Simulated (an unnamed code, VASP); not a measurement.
## WSe2: VASP beside the unnamed code

INCAR

```
  PREC = Accurate
  ENCUT = 500
  EDIFF = 1E-6
  ISMEAR = 0
  SIGMA = 0.05
  LREAL = False
  LASPH = True
  NELM = 120
  ALGO = Normal
  ISIF = 2
  LWAVE = False
  LCHARG = True
  LELF = True
  LVHAR = True
  NBANDS = 20
  GGA_COMPAT = False
```

File KPOINTS:

```
regular mesh
0
Gamma
  9 9 2
```

File POSCAR:

```
WSe2
1.0
    3.2905780679      0.0000000000      0.0000000000
   -1.6452890339      2.8497241999      0.0000000000
    0.0000000000      0.0000000000     16.6603124568
W Se
1 2
Direct
    0.0000000000      0.0000000000      0.0000000000
    0.3333333333      0.6666666667      0.0999280284
    0.3333333333      0.6666666667      0.9000719716
```

Input for the unnamed code:

```yaml
crystal:
  lattice:
    - [3.2905780679, 0.0, 0.0]
    - [-1.6452890339, 2.8497241999, 0.0]
    - [0.0, 0.0, 16.6603124568]
  atoms:
    - { symbol: W, position: [0.0, 0.0, 0.0] }
    - { symbol: Se, position: [0.3333333333, 0.6666666667, 0.0999280284] }
    - { symbol: Se, position: [0.3333333333, 0.6666666667, 0.9000719716] }
basis:
  ecutwfc: 420
kpoints:
  mp_grid: { grid: [9, 9, 2] }
hamiltonian:
  xc: lda
  pseudopotentials: { kind: paw, paw: { folder: soft_1 } }
scf:
  occupations: { method: gaussian, width: 0.05 }
output:
  forces: true
  stress: true
  eigenvalues: true
```

Change from the starting cell: mode 9 frozen in at +0.000 Å, equal normal strain along x and y +0.0133.

Alike in both runs: task single point; functional LDA; k mesh 9 × 9 × 2; occupations gaussian, width 0.05 eV; no spin polarisation.

|  | VASP | unnamed code |
| --- | --- | --- |
| version | VASP 6.6.1 | unnamed code |
| potentials or method | VASP PAW LDA potentials, release 64 (W_sv, Se), cutoff 500 eV | scalar-relativistic, plane waves, PAW |
| valence electrons in the cell | 26 | 46 |

```tsv
	VASP	unnamed code	unnamed code less VASP
gap on the k mesh at the Fermi level (eV)	1.60	1.60	-0.003
least direct gap on the mesh (eV)	1.60	1.60	-0.003
rms of the force components (eV/Å)	0.092	0.139	+0.0461
```

LDA's correlation is that of Perdew and Zunger in VASP and of Perdew and Wang (1992) in the unnamed code. Atom by atom the forces differ by 0.046 eV/Å (rms over components). VASP's potentials hold 26 valence electrons a cell and the unnamed code's 46, so a difference there can come from the potentials and not from the codes.

Spin-orbit coupling is off throughout.

Cost of the runs:

|  | VASP | unnamed code |
| --- | --- | --- |
| wall time | not given | 18 s |
| run on | 1 core | 1 thread |
| processor | Intel Xeon Platinum 8488C (Sapphire Rapids) | Arm Neoverse N1 |
| launch command | `mpirun -np 1 vasp_std > vasp.out` | `dft run input.yaml --threads 1 --pin off --max-ram 2048MiB --backend cpu --events-out ev --progress --plain --runs-dir out` |

Each time is that of a single run on a host shared with other jobs, which can slow it. A time includes anything else that the run computed. The unnamed code was a development build.
